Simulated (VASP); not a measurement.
# Fe (Im-3m) in VASP: notebook

Fe is run at these levels: LDA; tasks: single point.

Everything below comes from runs of VASP 6.6.1. Logs are shortened: lines on timing, memory, paths and dates and some standing lists are left out, and cuts for length are marked.

### Step 1. The cell of the first run

Symmetry: Im-3m, No. 229, cubic system. The conventional cell has a = 2.700 Å, b = 2.700 Å, c = 2.700 Å, α = 90.00°, β = 90.00°, γ = 90.00°. Within 3.1 Å of Fe (site symmetry m-3m) lie 14 Fe at 2.34 to 2.70 Å.

### Step 2. Single point, LDA

Contents of INCAR:

```
PREC = Accurate ; ENCUT = 600
EDIFF = 1E-6 ; ISMEAR = 1
SIGMA = 1.0 ; LREAL = F
LASPH = T ; NELM = 120
ALGO = Normal ; ISIF = 2
LWAVE = F ; LCHARG = T
LELF = T ; LVHAR = T
NBANDS = 10 ; GGA_COMPAT = F
```

Contents of KPOINTS:

```
regular mesh
0
Gamma
  16 16 16
```

Contents of POSCAR:

```
Fe
1.0
   -1.3498227879      1.3498227879      1.3498227879
    1.3498227879     -1.3498227879      1.3498227879
    1.3498227879      1.3498227879     -1.3498227879
Fe
1
Direct
    0.0000000000      0.0000000000      0.0000000000
```

Potentials or basis: VASP PAW LDA potentials, release 64 (Fe).

The run is started by

```bash
> cat potpaw_LDA.64/Fe/POTCAR > POTCAR
> mpirun -np 1 vasp_std > vasp.out
```

OUTCAR:

```text
PREC = Accurate
   ENCUT = 600
   EDIFF = 1E-6
   ISMEAR = 1
   LREAL = F
   LASPH = T
   NELM = 120
   ISIF = 2

 ion  position               nearest neighbor table
   1  0.000  0.000  0.000-

  LATTYP: Found a body centered cubic cell.
 ALAT       =     2.6996455758

  Lattice vectors:

 A1 = (  -1.3498227879,   1.3498227879,   1.3498227879)
 A2 = (   1.3498227879,  -1.3498227879,   1.3498227879)
 A3 = (   1.3498227879,   1.3498227879,  -1.3498227879)

Analysis of symmetry for initial positions (statically):
=====================================================================
 Subroutine PRICEL returns:
 Original cell was already a primitive cell.

 Routine SETGRP: Setting up the symmetry group for a
 body centered cubic supercell.

 Subroutine GETGRP returns: Found 48 space group operations
 (whereof 48 operations were pure point group operations)
 out of a pool of 48 trial point group operations.

The static configuration has the point symmetry O_h .

Analysis of symmetry for dynamics (positions and initial velocities):
=====================================================================
 Subroutine PRICEL returns:
 Original cell was already a primitive cell.

 Routine SETGRP: Setting up the symmetry group for a
 body centered cubic supercell.

 Subroutine GETGRP returns: Found 48 space group operations
 (whereof 48 operations were pure point group operations)
 out of a pool of 48 trial point group operations.

The dynamic configuration has the point symmetry O_h .

 Subroutine INISYM returns: Found 48 space group operations
 (whereof 48 operations are pure point group operations),
 and found     1 'primitive' translations

----------------------------------------------------------------------------------------

                                     Primitive cell

  volume of cell :       9.8376

  direct lattice vectors                    reciprocal lattice vectors
    -1.349822788  1.349822788  1.349822788     0.000000000  0.370418995  0.370418995
     1.349822788 -1.349822788  1.349822788     0.370418995  0.000000000  0.370418995
     1.349822788  1.349822788 -1.349822788     0.370418995  0.370418995  0.000000000

  length of vectors
     2.337961650  2.337961650  2.337961650     0.523851566  0.523851566  0.523851566

  position of ions in fractional coordinates (direct lattice)
     0.000000000  0.000000000  0.000000000

  ion indices of the primitive-cell ions
   primitive index   ion index
                 1           1

[... 72 lines left out ...]
   LREAL  =      F    real-space projection
   EDIFFG = 0.1E-04   stopping-criterion for IOM
   NSW    =      0    number of steps for IOM
   IBRION =     -1    ionic relax: 0-MD 1-quasi-New 2-CG
   NFREE  =      0    steps in history (QN), initial steepest desc. (CG)
   ISIF   =      2    stress and relaxation
   ISYM   =      2    0-nonsym 1-usesym 2-fastsym
   POTIM  = 0.5000    time-step for ionic-motion
   TEBEG  =    0.0;   TEEND  =   0.0 temperature during run
   PSTRESS=    0.0 pullay stress
   NELECT =       8.0000    total number of electrons
   NUPDOWN=      -1.0000    fix difference up-down
   EMIN   =  10.00;   EMAX   =-10.00  energy-range for DOS
   EFERMI =   0.00;   METHOD = LEGACY
   ISMEAR =     1;   SIGMA  =   1.00  broadening in eV -4-tet -1-fermi 0-gaus
   EFERMI_NEDOS =   21; number of points for ismear=-14 and -15
   IALGO  =     38    algorithm
   IMIX   =      4    mixing-type and parameters
     AMIX     =   0.40;   BMIX     =  1.00
     AMIX_MAG =   1.60;   BMIX_MAG =  1.00
  volume/ion in A,a.u.               =       9.84        66.39
  Fermi-wavevector in a.u.,A,eV,Ry     =   1.528064  2.887621 31.769306  2.334978
  Thomas-Fermi vector in A             =   2.635874
   LORBIT       =      0    0 simple, 1 ext, 2 COOP (PROOUT), +10 PAW based schemes
   GGA     = CA    functional components
   LHFCALC =     F    Hartree Fock is set to
   AEXX    =    0.0000 exact exchange contribution
   IVDW    =     0    specifies the selected vdW correction
   LEPSILON=     F    determine dielectric tensor
   LRPA    =     F    only Hartree local field effects (RPA)
 non-spin polarized calculation
 Methfessel and Paxton  Order N= 1 SIGMA  =   1.00
  energy-cutoff  :      600.00
  volume of cell :        9.84
 maximum number of plane-waves:       370
   NGX =  9   NGY =  9   NGZ =  9

 number of electron       8.0000004 magnetization

 Free energy of the ion-electron system (eV)
  ---------------------------------------------------
  ext. energy  EPLUGINS =         0.00000000
  ---------------------------------------------------
  free energy    TOTEN  =        -9.07934212 eV

  energy without entropy =       -8.83858476  energy(sigma->0) =       -8.99908966

 E-fermi :   7.3320     XC(G=0): -14.2748

 val. band max:        7.3319870783   @ k =   0.3750   0.2500   0.0000
 cond. band min:       7.3395656036   @ k =   0.1250   0.1250   0.0625
 fundamental gap:      0.0075785253
 Fermi energy:         7.3320472729

 k-point     1 :       0.0000    0.0000    0.0000
  band No.  band energies     occupation
      1      -1.8872      2.00000
      2       5.3843      2.01886
      3       5.3843      2.01886
      4       5.3843      2.01886
      5       7.2933      1.06557
      6       7.2933      1.06557
      7      33.6924      0.00000
      8      33.6924      0.00000
      9      33.6924      0.00000
     10      39.9594      0.00000
[... 287 lines left out ...]
 k-point    24 :       0.2500    0.1875    0.0000
  band No.  band energies     occupation
      1       2.6027      2.00000
      2       4.1972      2.00009
      3       4.7621      2.00168
      4       6.9915      1.54107
      5       7.6798      0.44906
      6       9.4339     -0.01135
      7      21.3118     -0.00000
      8      23.4859     -0.00000
      9      29.9820      0.00000
     10      35.3787      0.00000

 [... further k-points ...]
[... 5 lines left out ...]
  --------------------------------------------------------------------------------------
  -------------------------------------------------------------------------------------
  Total        0.1418855      0.1418855      0.1418855     -0.0000000      0.0000000     -0.0000000
  in kB       23.1077934     23.1077934     23.1077934     -0.0000000      0.0000000     -0.0000000
  external PRESSURE =      23.1077934 kB  Pullay stress =       0.0000000 kB

 VOLUME and BASIS-vectors are now :
 -----------------------------------------------------------------------------
  energy-cutoff  :      600.00
  volume of cell :        9.84
      direct lattice vectors                 reciprocal lattice vectors
    -1.349822788  1.349822788  1.349822788     0.000000000  0.370418995  0.370418995
     1.349822788 -1.349822788  1.349822788     0.370418995  0.000000000  0.370418995
     1.349822788  1.349822788 -1.349822788     0.370418995  0.370418995  0.000000000

 POSITION                                       TOTAL-FORCE (eV/Angst)
 -----------------------------------------------------------------------------------
      0.00000      0.00000      0.00000         0.000000      0.000000     -0.000000
 -----------------------------------------------------------------------------------
    total drift:                                0.000000     -0.000000      0.000000

  FREE ENERGIE OF THE ION-ELECTRON SYSTEM (eV)
  ---------------------------------------------------
  free  energy   TOTEN  =        -9.0793421176 eV

  energy  without entropy=       -8.8385847552  energy(sigma->0) =       -8.99908966
```

OSZICAR:

```text
N       E                     dE             d eps       ncg     rms          rms(c)
DAV:   1     0.191996216246E+02    0.19200E+02   -0.47547E+03  3020   0.124E+03
DAV:   2    -0.987752580823E+01   -0.29077E+02   -0.27689E+02  2920   0.145E+02
DAV:   3    -0.105152409122E+02   -0.63772E+00   -0.63163E+00  3192   0.270E+01
DAV:   4    -0.105183334455E+02   -0.30925E-02   -0.30920E-02  3124   0.170E+00
DAV:   5    -0.105183568263E+02   -0.23381E-04   -0.23381E-04  3166   0.145E-01    0.132E+01
DAV:   6    -0.918517164915E+01    0.13332E+01   -0.10310E+01  3128   0.543E+01    0.184E+00
DAV:   7    -0.910243773471E+01    0.82734E-01   -0.44128E-01  3188   0.113E+01    0.117E+00
DAV:   8    -0.908299153753E+01    0.19446E-01   -0.13338E-02  4330   0.103E+00    0.385E-01
DAV:   9    -0.907932141090E+01    0.36701E-02   -0.16324E-03  3062   0.422E-01    0.482E-02
DAV:  10    -0.907934108252E+01   -0.19672E-04   -0.12664E-05  3296   0.328E-02    0.195E-02
DAV:  11    -0.907934210753E+01   -0.10250E-05   -0.21987E-07  1678   0.523E-03    0.159E-03
DAV:  12    -0.907934211762E+01   -0.10091E-07   -0.35106E-08  1532   0.280E-03
   1 F= -.90793421E+01 E0= -.89990897E+01  d E =-.240757E+00
```

stdout:

```text
POSCAR found type information on POSCAR Fe
 POSCAR found :  1 types and       1 ions
 scaLAPACK will be used
 LDA part: xc-table for (Slater(with rela. corr.)+CA(PZ))
 , standard interpolation
 POSCAR, INCAR and KPOINTS ok, starting setup
 FFT: planning ... GRIDC
 FFT: planning ... GRID_SOFT
 FFT: planning ... GRID
 WAVECAR not read
 entering main loop
```

It took 11 s on 1 thread of Intel Xeon 8481C, shared host; peak memory 0.13 GiB.

Results:

| Item | Value |
| --- | --- |
| Free energy | -9.0793 eV |
| Pressure | 2.3 GPa |
| Band gap on the k mesh | zero (bands 4 and 5 overlap by 2.29 eV) |

Caveat: so wide a smearing shifts energies and pressures; the run has no spin polarisation. Spin polarisation is off, so any magnetic state and its effect on volume and gap are missing.

### Step 3. Single point, LDA, collinear spin, ferromagnetic start (9.14 Å³/atom)

This run uses another cell than the first one, of 9.14 Å³/atom.

Contents of INCAR:

```
PREC = Accurate
ENCUT = 690
EDIFF = 1E-6
ISMEAR = -1
SIGMA = 0.05
LREAL = F
LASPH = T
NELM = 200
ALGO = Normal
ISIF = 2
LWAVE = F
LCHARG = F
ISPIN = 2
MAGMOM = 1.988
LORBIT = 11
LMAXMIX = 4
GGA = CA
NBANDS = 18
GGA_COMPAT = F
```

Contents of KPOINTS:

```
regular mesh
0
Gamma
  26 26 26
```

Contents of POSCAR:

```
Fe
1.0
   -1.3172556348      1.3172556348      1.3172556348
    1.3172556348     -1.3172556348      1.3172556348
    1.3172556348      1.3172556348     -1.3172556348
Fe
1
Direct
    0.0000000000      0.0000000000      0.0000000000
```

Potentials or basis: VASP PAW LDA potentials, release 64 (Fe_sv).

The run is started by

```bash
> cat potpaw_LDA.64/Fe_sv/POTCAR > POTCAR
> mpirun -np 1 vasp_std > vasp.out
```

Wall time 2.2 min (1 thread of Intel Xeon Platinum 8488C (Sapphire Rapids), shared host); peak memory 0.27 GiB.

It converged, with:

```yaml
Free_energy: -9.1714 eV
Pressure: 40.4 GPa
Net_moment: 1.67 μB per cell
Site_moments: Fe +1.64 μB
Valence_electrons_inside_the_program's_atomic_spheres: Fe 13.92
```

Levels at points of the mesh, in eV from the Fermi level:
Spin up:
```csv
k point,band 7,band 8,band 9,band 10,band 11,band 12
"(0.00, 0.00, 0.00)",-2.79,-2.79,-0.89,-0.89,26.15,26.15
"(0.50, 0.00, 0.00)",-0.83,-0.58,0.33,1.03,9.57,19.63
"(0.50, 0.50, 0.50)",0.64,0.64,0.64,11.35,11.35,11.35
```
Spin down:
| k point | band 5 | band 6 | band 7 | band 8 | band 9 | band 10 |
| --- | --- | --- | --- | --- | --- | --- |
| (0.00, 0.00, 0.00) | -9.54 | -1.45 | -1.45 | -1.45 | 0.98 | 0.98 |
| (0.50, 0.00, 0.00) | -5.34 | -3.14 | 0.70 | 0.91 | 1.34 | 2.60 |
| (0.50, 0.50, 0.50) | -5.07 | -5.07 | 2.18 | 2.18 | 2.18 | 11.76 |

Caveat: the cell stands under pressure.

### Step 4. Single point, LDA

Contents of INCAR:

```
SYSTEM = Fe
PREC = Accurate
ENCUT = 600
EDIFF = 1E-6
ISMEAR = 0
SIGMA = 0.6
LREAL = .FALSE.
LASPH = .TRUE.
NELM = 120
ALGO = Normal
ISIF = 2
LWAVE = .FALSE.
LCHARG = .FALSE.
GGA = CA
NBANDS = 10
GGA_COMPAT = .FALSE.
```

Contents of KPOINTS:

```
regular mesh
0
G
  16 16 16
  0 0 0
```

Contents of POSCAR:

```
Fe
1.0
   -1.3498227879      1.3498227879      1.3498227879
    1.3498227879     -1.3498227879      1.3498227879
    1.3498227879      1.3498227879     -1.3498227879
Fe
1
Direct
    0.0000000000      0.0000000000      0.0000000000
```

Potentials or basis: VASP PAW LDA potentials, release 64 (Fe).

The run is started by

```bash
> cat potpaw_LDA.64/Fe/POTCAR > POTCAR
> mpirun -np 1 vasp_std > vasp.out
```

Wall time 11 s (1 thread of Intel Xeon (Emerald Rapids), shared host); peak memory 0.13 GiB.

The run converged. Its results:

| Item | Value |
| --- | --- |
| Free energy | -9.2309 eV |
| Pressure | 3.7 GPa |
| Band gap on the k mesh | zero (bands 4 and 5 overlap by 2.29 eV) |

Levels at points of the mesh, in eV from the Fermi level:
```csv
k point,band 1,band 2,band 3,band 4,band 5,band 6,band 7,band 8,band 9
"(0.00, 0.00, 0.00)",-9.23,-1.95,-1.95,-1.95,-0.04,-0.04,26.35,26.35,26.35
"(0.50, 0.00, 0.00)",-5.31,-3.39,-0.05,0.24,0.57,1.55,9.26,19.60,22.69
"(0.50, 0.50, 0.50)",-5.12,-5.12,1.19,1.19,1.19,11.07,11.07,11.07,17.73
```

Caveat: the cell stands under pressure; so wide a smearing shifts energies and pressures; the run has no spin polarisation. Spin polarisation is off, so any magnetic state and its effect on volume and gap are missing.

### Step 5. Single point, LDA

Contents of INCAR:

```
PREC = Accurate ; ENCUT = 600
EDIFF = 1E-6 ; ISMEAR = 1
SIGMA = 0.03 ; LREAL = F
LASPH = T ; NELM = 120
ALGO = Normal ; ISIF = 2
LWAVE = F ; LCHARG = T
LELF = T ; LVHAR = T
NBANDS = 10 ; GGA_COMPAT = F
```

Contents of KPOINTS:

```
Automatic mesh
0
Gamma
  16 16 16
```

POSCAR is that of step 4.

The run is started by

```bash
> cat potpaw_LDA.64/Fe/POTCAR > POTCAR
> mpirun -np 1 vasp_std > vasp.out
```

It took 12 s on 1 thread of Intel Xeon 8481C, shared host; peak memory 0.13 GiB.

It converged, with:

* Free energy: -8.9780 eV
* Pressure: -1.5 GPa
* Band gap on the k mesh: zero (bands 4 and 5 overlap by 2.29 eV)

Levels at points of the mesh, in eV from the Fermi level:
| k point | band 1 | band 2 | band 3 | band 4 | band 5 | band 6 | band 7 | band 8 | band 9 |
| --- | --- | --- | --- | --- | --- | --- | --- | --- | --- |
| (0.00, 0.00, 0.00) | -9.23 | -1.97 | -1.97 | -1.97 | -0.08 | -0.08 | 26.35 | 26.35 | 26.35 |
| (0.50, 0.00, 0.00) | -5.33 | -3.41 | -0.08 | 0.20 | 0.57 | 1.51 | 9.24 | 19.60 | 22.69 |
| (0.50, 0.50, 0.50) | -5.15 | -5.15 | 1.16 | 1.16 | 1.16 | 11.07 | 11.07 | 11.07 | 17.71 |

Caveat: the run has no spin polarisation.

### Step 6. Overview

| potentials or basis | spin | cell | k mesh | cutoff (eV) | smearing | gap on the mesh (eV) | pressure (GPa) |
| --- | --- | --- | --- | --- | --- | --- | --- |
| VASP PAW LDA potentials, release 64 (Fe) | off | a = 2.338 Å, angles 109.5°, 1 atom | 16 × 16 × 16 | 600 | methfessel-paxton 1 eV | none | 2.3 |
| VASP PAW LDA potentials, release 64 (Fe_sv) | collinear, ferromagnetic start | a = 2.282 Å, angles 109.5°, 1 atom | 26 × 26 × 26 | 690 | fermi-dirac 0.05 eV | none | 40.4 |
| VASP PAW LDA potentials, release 64 (Fe) | off | a = 2.338 Å, angles 109.5°, 1 atom | 16 × 16 × 16 | 600 | gaussian 0.6 eV | none | 3.7 |
| VASP PAW LDA potentials, release 64 (Fe) | off | a = 2.338 Å, angles 109.5°, 1 atom | 16 × 16 × 16 | 600 | methfessel-paxton 0.03 eV | none | -1.5 |

Alike in all rows: task single point; level LDA.

Caveats: so wide a smearing shifts energies and pressures (at least some runs); the cell stands under pressure (at least some runs).

Total energies depend on the potentials used, so only differences within one code and one set of settings carry meaning.
